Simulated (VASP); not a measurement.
Set up this calculation in VASP 6.6.1, as the native input.

```yaml
Task: single point
Functional: PBEsol
Potentials_or_basis: VASP PAW PBE potentials, release 64 (Re, B)
Cutoff: 600 eV
k_mesh: 8 × 8 × 8
Occupations: fermi-dirac, width 0.1 eV
Spin: no spin polarisation
Dipole_correction: no
Further_INCAR_settings: ALGO = Normal; EDIFF = 1e-06; NBANDS = 30
```

The structure of ReB lies in POSCAR:

```
ReB
1.0
    4.1727940000      0.0000000000      0.0000000000
    0.0000000000      4.1727940000      0.0000000000
    0.0000000000      0.0000000000      4.1727940000
Re B
4 4
Direct
    0.1400000000      0.1400000000      0.1400000000
    0.3600000000      0.8600000000      0.6400000000
    0.6400000000      0.3600000000      0.8600000000
    0.8600000000      0.6400000000      0.3600000000
    0.8400000000      0.8400000000      0.8400000000
    0.6600000000      0.1600000000      0.3400000000
    0.3400000000      0.6600000000      0.1600000000
    0.1600000000      0.3400000000      0.6600000000
```

One way to write it, as run:

INCAR

```
PREC = Accurate
ENCUT = 600
EDIFF = 1E-6
ISMEAR = -1
SIGMA = 0.1
LREAL = F
LASPH = T
NELM = 120
ALGO = Normal
ISIF = 2
LWAVE = F
LCHARG = T
GGA = PS
LELF = T
LVHAR = T
NBANDS = 30
GGA_COMPAT = F
```

KPOINTS

```
regular mesh
0
Gamma
  8 8 8
```

Potentials or basis: VASP PAW PBE potentials, release 64 (Re, B).

The run is started by

```console
$ cat potpaw_PBE.64/Re/POTCAR potpaw_PBE.64/B/POTCAR > POTCAR
$ mpirun -np 1 vasp_std > vasp.out
```

Results of the run:

```json
{
  "Pressure": "78.7 GPa",
  "Largest force": "1.590 eV/Å",
  "Band gap on the k mesh": "zero (bands 20 and 21 overlap by 2.38 eV)"
}
```

Caveat: the cell stands under pressure; the PAW data sets were made with another functional, which shifts forces and pressure a little; spin-orbit coupling is left out, which moves the levels of the heavy elements.

Run time: 2.5 min on 1 thread of Intel Xeon 8481C, with other jobs on the host, peak memory 0.26 GiB.
